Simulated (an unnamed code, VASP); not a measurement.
# BaZrO3 in VASP and in the unnamed code

```
Ba Zr O
1.0
     4.20535    0.00000    0.00000
     0.00000    4.20535    0.00000
     0.00000    0.00000    4.15615
Ba Zr O
1 1 3
Direct
  0.00000 0.00000 0.00000
  0.50000 0.50000 0.50000
  0.00000 0.50000 0.50000
  0.50000 0.00000 0.50000
  0.50000 0.50000 0.00000
```

Change from the starting cell: uniaxial_z strain -1.2%.

Alike in both runs: task single point; functional PBE; k mesh 6 × 6 × 6; occupations fermi-dirac, width 0.02 eV; no spin polarisation.

|  | VASP | unnamed code |
| --- | --- | --- |
| version | VASP 6.6.1 | unnamed code |
| potentials or method | VASP PAW PBE potentials, release 64 (Ba_sv, Zr_sv, O) | plane waves, PAW |
| plane-wave cutoff (eV) | 520 | 420 |
| valence electrons in the cell | 40 | 40 |

|  | VASP | unnamed code | unnamed code less VASP |
| --- | --- | --- | --- |
| gap on the k mesh at the Fermi level (eV) | 3.15 | 3.20 | +0.051 |
| pressure (GPa) | 5.4 | 4.4 | -1.06 |
| traceless stress, the component that is largest in VASP (GPa) | 1.95 | 1.91 | -0.040 |

Spin-orbit coupling is off throughout.

Time and hardware:

- unnamed code: 1.1 s of wall time on 4 threads of an Intel Xeon Platinum 8488C (Sapphire Rapids), started by `dft run input.yaml --threads 4 --pin off --max-ram 4608MiB --backend cpu --events-out ev --progress --plain --runs-dir out`.

Each time is that of a single run on a shared host, so it is rough. A run may also have computed things that aren't shown. The unnamed code was a development build.
